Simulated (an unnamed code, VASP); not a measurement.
**MgSe in VASP and in the unnamed code**

```xyz
2
Lattice="0.0000 2.9684 2.9684 2.9684 0.0000 2.9684 2.9684 2.9684 0.0000" Properties=species:S:1:pos:R:3 pbc="T T T"
Mg    0.0000    0.0000    0.0000
Se    1.4842    1.4842    1.4842
```

Alike in both runs: task single point; functional PBEsol; k mesh 8 × 8 × 8; occupations gaussian, width 0.02 eV; no spin polarisation.

```csv
,VASP,unnamed code
version,VASP 6.6.1,unnamed code
potentials or method,"VASP PAW PBE potentials, release 64 (Mg, Se), cutoff 600 eV","scalar-relativistic, plane waves, PAW"
valence electrons in the cell,8,26
```

```tsv
	VASP	unnamed code	unnamed code less VASP
gap on the k mesh at the Fermi level (eV)	2.52	2.52	-0.002
least direct gap on the mesh (eV)	2.52	2.52	-0.002
pressure (GPa)	0.0	0.0	0.00
```

VASP's potentials were made for PBE, not for PBEsol, and the unnamed code warns of the same on its side. VASP's potentials hold 8 valence electrons a cell and the unnamed code's 26, so a difference there can come from the potentials and not from the codes.

Run times:

|  | VASP | unnamed code |
| --- | --- | --- |
| wall time | not given | 1 s |
| run on | 1 core | 8 threads |
| processor | Intel Xeon Platinum 8488C (Sapphire Rapids) | Intel Xeon Platinum 8259CL (Skylake/Cascade Lake) |
| launch command | `mpirun -np 1 vasp_std > vasp.out` | `dft run input.yaml --threads 8 --pin off --max-ram 22528MiB --backend cpu --events-out ev --progress --plain --runs-dir out` |

Each run was timed once on a host shared with other jobs, which can slow it. A time includes anything else that the run computed. The unnamed code was a development build.
